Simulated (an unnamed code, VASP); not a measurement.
HfZr3S8 in VASP and in the unnamed code

The input INCAR:

```
SYSTEM = HfZr3S8
  PREC = Accurate
  ENCUT = 500
  EDIFF = 1E-6
  ISMEAR = 0
  SIGMA = 0.1
  LREAL = .False.
  LASPH = .True.
  NELM = 120
  ALGO = Normal
  ISIF = 2
  LWAVE = .False.
  LCHARG = .False.
  GGA = PE
  NBANDS = 59
  GGA_COMPAT = .False.
```

KPOINTS

```
regular mesh
0
Gamma
  6 6 1
  0 0 0
```

POSCAR

```
HfZr3S8
1.0
    3.6763384222      0.0000000000      0.0000000000
   -1.8381692111      3.1838024665      0.0000000000
    0.0000000000      0.0000000000     27.1413396585
Zr Hf S
3 1 8
Direct
    0.0000000000      0.0000000000      0.0000000000
    1.0000000000      1.0000000000      0.2491991678
    0.0000000000      0.0000000000      0.7508008322
    0.0000000000      0.0000000000      0.5000000000
    0.6666666667      0.3333333333      0.1956677651
    0.6666666667      0.3333333333      0.4471063801
    0.6666666667      0.3333333333      0.6972697862
    0.6666666667      0.3333333333      0.9464687197
    0.3333333333      0.6666666667      0.0535312803
    0.3333333333      0.6666666667      0.3027302138
    0.3333333333      0.6666666667      0.5528936199
    0.3333333333      0.6666666667      0.8043322349
```

Input for the unnamed code:

```yaml
crystal:
  lattice:
    - [3.6763384222, 0.0, 0.0]
    - [-1.8381692111, 3.1838024665, 0.0]
    - [0.0, 0.0, 27.1413396585]
  atoms:
    - { symbol: Zr, position: [0.0, 0.0, 0.0] }
    - { symbol: Zr, position: [1.0, 1.0, 0.2491991678] }
    - { symbol: Zr, position: [0.0, 0.0, 0.7508008322] }
    - { symbol: Hf, position: [0.0, 0.0, 0.5] }
    - { symbol: S, position: [0.6666666667, 0.3333333333, 0.1956677651] }
    - { symbol: S, position: [0.6666666667, 0.3333333333, 0.4471063801] }
    - { symbol: S, position: [0.6666666667, 0.3333333333, 0.6972697862] }
    - { symbol: S, position: [0.6666666667, 0.3333333333, 0.9464687197] }
    - { symbol: S, position: [0.3333333333, 0.6666666667, 0.0535312803] }
    - { symbol: S, position: [0.3333333333, 0.6666666667, 0.3027302138] }
    - { symbol: S, position: [0.3333333333, 0.6666666667, 0.5528936199] }
    - { symbol: S, position: [0.3333333333, 0.6666666667, 0.8043322349] }
basis:
  ecutwfc: 420
kpoints:
  mp_grid: { grid: [6, 6, 1] }
hamiltonian:
  xc: pbe
scf:
  occupations: { method: gaussian, width: 0.1 }
  lower_state_search: "off"
output:
  forces: true
  stress: true
  eigenvalues: true
```

Alike in both runs: task single point; functional PBE; k mesh 6 × 6 × 1; occupations gaussian, width 0.1 eV; no spin polarisation.

|  | VASP | unnamed code |
| --- | --- | --- |
| version | VASP 6.6.1 | unnamed code |
| potentials or method | VASP PAW PBE potentials, release 64 (Zr_sv, Hf_pv, S) | scalar-relativistic, plane waves, PAW |
| plane-wave cutoff (eV) | 500 | 420 |
| valence electrons in the cell | 94 | 110 |

```tsv
	VASP	unnamed code	unnamed code less VASP
gap on the k mesh at the Fermi level (eV)	1.11	1.12	+0.002
least direct gap on the mesh (eV)	1.68	1.67	-0.005
pressure (GPa)	-0.1	0.0	+0.15
traceless stress, the component that is largest in VASP (GPa)	-0.08	-0.12	-0.041
rms of the force components (eV/Å)	0.018	0.006	-0.0122
```

Atom by atom the forces differ by 0.016 eV/Å (rms over components). VASP's potentials hold 94 valence electrons a cell and the unnamed code's 110, so a difference there can come from the potentials and not from the codes.

Spin-orbit coupling is off throughout.

How long it took:

|  | VASP | unnamed code |
| --- | --- | --- |
| wall time | not given | 14 s |
| run on | 1 core | 1 thread |
| processor | virtual AMD Turin | Intel Xeon Platinum 8259CL (Skylake/Cascade Lake) |
| launch command | `mpirun -np 1 vasp_std > vasp.out` | `dft run input.yaml --threads 1 --pin off --max-ram 2560MiB --backend cpu --events-out ev --progress --plain --runs-dir out` |

Each run was timed once on a shared host, so it is rough. A time includes anything else that the run computed. The unnamed code was a development build.
